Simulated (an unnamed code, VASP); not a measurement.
## One calculation of Hf, two programs

```
CELL_PARAMETERS angstrom
0.00000 3.35941 3.35941
3.35941 0.00000 3.35941
3.35941 3.35941 0.00000
ATOMIC_POSITIONS crystal
Hf 0.12500 0.12500 0.12500
Hf 0.87500 0.87500 0.87500
```

Alike in both runs: task single point; functional r2SCAN; k mesh 10 × 10 × 10; occupations fermi-dirac, width 0.1 eV; no spin polarisation.

|  | VASP | unnamed code |
| --- | --- | --- |
| version | VASP 6.6.1 | unnamed code |
| potentials or method | VASP PAW PBE potentials, release 64 (Hf_pv) | plane waves (500 eV) with PAW, scalar-relativistic |
| plane-wave cutoff (eV) | 520 | 500 |
| valence electrons in the cell | 20 | 52 |

The unnamed code gave:

| Item | Value |
| --- | --- |
| pressure (GPa) | -2.7 |

Question: Which values does VASP return?

Answer: Pressure (GPa): -2.8.

VASP's potentials were made for PBE, not for r2SCAN. The functional is the same, so the differences come from potentials, cutoffs and numerics. VASP's potentials hold 20 valence electrons a cell and the unnamed code's 52, so a difference there can come from the potentials and not from the codes.

Neither program's run includes spin-orbit coupling.

Time and hardware:

- unnamed code: 28 s of wall time on 1 thread of an Intel Xeon Platinum 8259CL (Skylake/Cascade Lake), started by `dft run input.yaml --threads 1 --pin off --max-ram 3584MiB --backend cpu --events-out ev --progress --plain --runs-dir out`.

Each time is that of a single run on a host shared with other jobs, which can slow it. A time includes anything else that the run computed. The unnamed code was a development build.
